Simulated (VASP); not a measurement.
Crystal: TbHgB4.

```
CELL_PARAMETERS angstrom
-1.68897 2.91590 3.67817
1.68897 -2.91590 3.67817
1.68897 2.91590 -3.67817
ATOMIC_POSITIONS crystal
Tb 0.50000 0.50000 0.00000
B 0.08406 0.75021 0.33385
B 0.41635 0.75021 0.66615
B 0.91594 0.24979 0.66615
B 0.58365 0.24979 0.33385
Hg 0.00000 0.00000 0.00000
```

The cell was generated, and may not be a known phase.

```yaml
Program: VASP 6.6.1
Task: relaxation of cell and atoms
Functional: PBE
Potentials_or_basis: VASP PAW PBE potentials, release 64 (Tb_3, B, Hg), 4f in core
Cutoff: 500 eV
k_mesh: 5 × 5 × 5
Occupations: gaussian, width 0.2 eV
Spin: no spin polarisation
```

At the start: pressure -2.7 GPa; volume 12.08 Å³/atom.

Task: How do energy, volume and symmetry change on relaxing?

Result: Over 7 steps the energy falls by 243.2 meV/atom and the volume is 12.00 Å³/atom (-0.7 %); space group Immm (No. 71, to 0.1 Å) before and after.

Step by step:
```csv
step,energy change (eV),largest force (eV/Å),pressure (GPa),volume (Å³)
1,0.0000,0.7980,-2.71,72.46
2,-1.0673,0.8000,3.13,69.98
3,-1.2064,0.7703,7.87,68.53
4,-1.3760,0.4187,-3.55,74.17
5,-1.3826,0.4807,-1.89,73.19
6,-1.4392,0.2457,-0.91,72.60
7,-1.4592,0.0743,0.15,71.98
```

Final structure:
```yaml
crystal:
  lattice:
    - [-1.61064, 2.65425, 4.20925]
    - [1.61064, -2.65425, 4.20925]
    - [1.61064, 2.65425, -4.20925]
  atoms:
    - { symbol: Tb, position: [0.50000, 0.50000, 0.00000] }
    - { symbol: B, position: [0.08505, 0.76653, 0.31852] }
    - { symbol: B, position: [0.44802, 0.76653, 0.68148] }
    - { symbol: B, position: [0.91495, 0.23347, 0.68148] }
    - { symbol: B, position: [0.55198, 0.23347, 0.31852] }
    - { symbol: Hg, position: [0.00000, 0.00000, 0.00000] }
```

Caveat: the k points lie up to 0.42 Å⁻¹ apart in the final cell, too coarse for converged energies and pressures of a metal; an odd number of electrons without spin polarisation forces a metal; a magnetic or distorted state may lie lower; the relaxation stopped at a loose force limit of 0.08 eV/Å, so its end isn't a converged minimum.

Cost: the PBE cell relaxation behind this (6 atoms in its input) took 1.9 min on one MPI rank of Intel Xeon Platinum 8559C (Emerald Rapids). Command: `mpirun -np 1 vasp_std > vasp.out`. The host was shared with other jobs.
